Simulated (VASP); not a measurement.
## Mg3Co2C: relaxation of cell and atoms with PBE

Mg3Co2C:

```xyz
6
Lattice="3.9725 0.0000 0.0000 0.0000 3.9725 0.0000 0.0000 0.0000 6.1110" Properties=species:S:1:pos:R:3 pbc="T T T"
Mg    1.9863    1.9863    5.1792
Mg    1.9863    1.9863    0.9318
Mg    1.9863    1.9863    3.0555
Co    0.0000    1.9863    0.0000
Co    1.9863    0.0000    0.0000
C     0.0000    0.0000    0.0000
```

The cell was generated, and may not be a known phase.

```yaml
Program: VASP 6.6.1
Task: relaxation of cell and atoms
Functional: PBE
Potentials_or_basis: VASP PAW PBE potentials, release 64 (Mg, Co, C)
Cutoff: 600 eV
k_mesh: 4 × 4 × 3
Occupations: gaussian, width 0.2 eV
Spin: collinear spin, ferromagnetic start
Starting_moments: "[0.0, 0.0, 0.0, 3.0, 3.0, 0.0] μB"
Dipole_correction: no
Further_INCAR_settings: ALGO = Normal; EDIFF = 1e-07; IBRION = 2; EDIFFG = -0.08; NSW = 36; ISIF = 3
```

- Relaxed volume: 20.70 Å³/atom
- Relaxed cell: a = 3.597 Å, b = 3.597 Å, c = 9.601 Å, α = 90.00°, β = 90.00°, γ = 90.00°
- Space group after relaxing (to 0.1 Å): P4/mmm (No. 123)
- Energy gained by relaxing: 1759.8 meV/atom
- Ionic steps: 10
- Pressure after relaxing: 0.3 GPa
- Largest force after relaxing: 0.022 eV/Å
- Band gap on the k mesh: zero (filled and empty bands overlap)
- Net moment: 0.00 μB per cell
- Valence electrons inside the program's atomic spheres: Mg 0.36, 0.33 (each value once); Co 8.70; C 2.42

Forces in eV/Å, atoms in the order of the input:
```
Mg   0.000  0.000 -0.022
Mg   0.000  0.000  0.022
Mg   0.000  0.000  0.000
Co   0.000  0.000  0.000
Co   0.000  0.000  0.000
C    0.000  0.000  0.000
```

Step by step:
```
step  energy change (eV)  largest force (eV/Å)  pressure (GPa)  volume (Å³)
   1              0.0000                7.4600           29.93        96.44
   2             -6.8173                2.9524           -7.43       141.48
   3             -6.8034                2.9752           -7.74       142.69
   4            -10.3822                0.7270           -4.33       131.58
   5            -10.4154                0.6726           -3.53       130.56
   6            -10.5280                0.3443            1.08       121.86
   7            -10.5297                0.3870            0.51       122.77
   8            -10.5448                0.2694            0.28       123.29
   9            -10.5547                0.0640           -0.05       124.18
  10            -10.5587                0.0223            0.30       124.23
```

Final structure:
```yaml
crystal:
  lattice:
    - [3.59705, 0.00000, 0.00000]
    - [0.00000, 3.59705, 0.00000]
    - [0.00000, 0.00000, 9.60117]
  atoms:
    - { symbol: Mg, position: [0.50000, 0.50000, 0.80379] }
    - { symbol: Mg, position: [0.50000, 0.50000, 0.19621] }
    - { symbol: Mg, position: [0.50000, 0.50000, 0.50000] }
    - { symbol: Co, position: [0.00000, 0.50000, 0.00000] }
    - { symbol: Co, position: [0.50000, 0.00000, 0.00000] }
    - { symbol: C, position: [0.00000, 0.00000, 0.00000] }
```

Levels at points of the mesh, in eV from the Fermi level:
Spin up:
| k point | band 10 | band 11 | band 12 | band 13 | band 14 | band 15 | band 16 | band 17 | band 18 | band 19 |
| --- | --- | --- | --- | --- | --- | --- | --- | --- | --- | --- |
| (0.00, 0.00, 0.00) | -2.01 | -1.19 | -1.12 | -0.51 | -0.51 | -0.31 | 0.26 | 1.65 | 3.48 | 5.48 |
| (0.50, 0.00, 0.00) | -1.48 | -1.07 | -1.05 | -0.76 | -0.38 | -0.34 | 0.34 | 1.71 | 2.54 | 3.03 |
| (0.50, 0.50, 0.00) | -1.21 | -0.58 | -0.15 | 0.42 | 1.09 | 1.09 | 1.30 | 1.30 | 1.63 | 1.77 |
Spin down:
```csv
k point,band 11,band 12,band 13,band 14,band 15,band 16,band 17,band 18
"(0.00, 0.00, 0.00)",-1.19,-1.12,-0.51,-0.51,-0.31,0.26,1.65,3.48
"(0.50, 0.00, 0.00)",-1.07,-1.05,-0.76,-0.38,-0.34,0.34,1.71,2.54
"(0.50, 0.50, 0.00)",-0.58,-0.15,0.42,1.09,1.09,1.30,1.30,1.63
```

Wall time 24 min on 1 thread of Oxide Virtual Turin-like Processor (shared host), peak memory 0.26 GiB.

Caveat: the k points lie up to 0.44 Å⁻¹ apart in the final cell, too coarse for converged energies and pressures of a metal; the volume moved by over 15 % at a fixed basis, so the end points are rough; the moments typed at the start vanished in this run.
